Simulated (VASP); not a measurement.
Runs of VASP 6.6.1 on Mg3Te. The structure is that of space group I4/mmm (No. 139), or close to it. The cells are those of the table. 

| task | cell | cutoff (eV) | gap on the mesh (eV) | pressure (GPa) |
| --- | --- | --- | --- | --- |
| relaxation of cell and atoms | relaxed to 2 GPa from a = 6.088 Å, angles 138.9, 138.9, 59.6°, 4 atoms | 600 | none | 2.0 |
| single point | a = 5.935 Å, angles 137.7, 137.7, 61.3°, 4 atoms | 520 | none | (a) |
| single point | a = 5.547 Å, angles 137.0, 137.0, 62.5°, 4 atoms | 520 | none | 10.1 |
| relaxation of cell and atoms | relaxed to 5 GPa from a = 6.088 Å, angles 138.9, 138.9, 59.6°, 4 atoms | 600 | none | 5.0 |
| single point | a = 5.334 Å, angles 136.7, 136.7, 62.9°, 4 atoms | 520 | none | 20.2 |
| single point | a = 5.819 Å, angles 137.4, 137.4, 61.9°, 4 atoms | 520 | none | 2.0 |
| single point | a = 5.186 Å, angles 136.5, 136.5, 63.2°, 4 atoms | 520 | none | 30.4 |
| single point | a = 5.699 Å, angles 137.2, 137.2, 62.1°, 4 atoms | 520 | none | 5.0 |

Alike in all rows: level PBEsol; potentials or basis VASP PAW PBE potentials, release 64 (Te, Mg); no spin polarisation; k mesh 9 × 9 × 9; smearing fermi-dirac 0.05 eV.

Q: Fill in the values left out.

A: (a) 0.0.

Caveats: the PAW data sets were made with another functional, which shifts forces and pressure a little; spin-orbit coupling is left out, which moves the levels of the heavy elements; the cell stands under pressure (at least some runs); the cell is relaxed towards a set pressure, so the run minimises the enthalpy, not the energy (at least some runs).

A k mesh can miss the band edges, and the runs leave out spin-orbit coupling on Te.

A gap of «none» marks levels without a gap at the run's occupations.

Wall times with 4 atoms in the input: PBEsol single point (6 runs), 65 s to 2.1 min each; PBEsol cell relaxation (2 runs), 9.8 to 12 min each. They ran on one MPI rank of Intel Xeon Platinum 8375C (Ice Lake). Launch command: `mpirun -np 1 vasp_std > vasp.out`. Each time covers all that its run computed. The hosts were shared with other jobs.
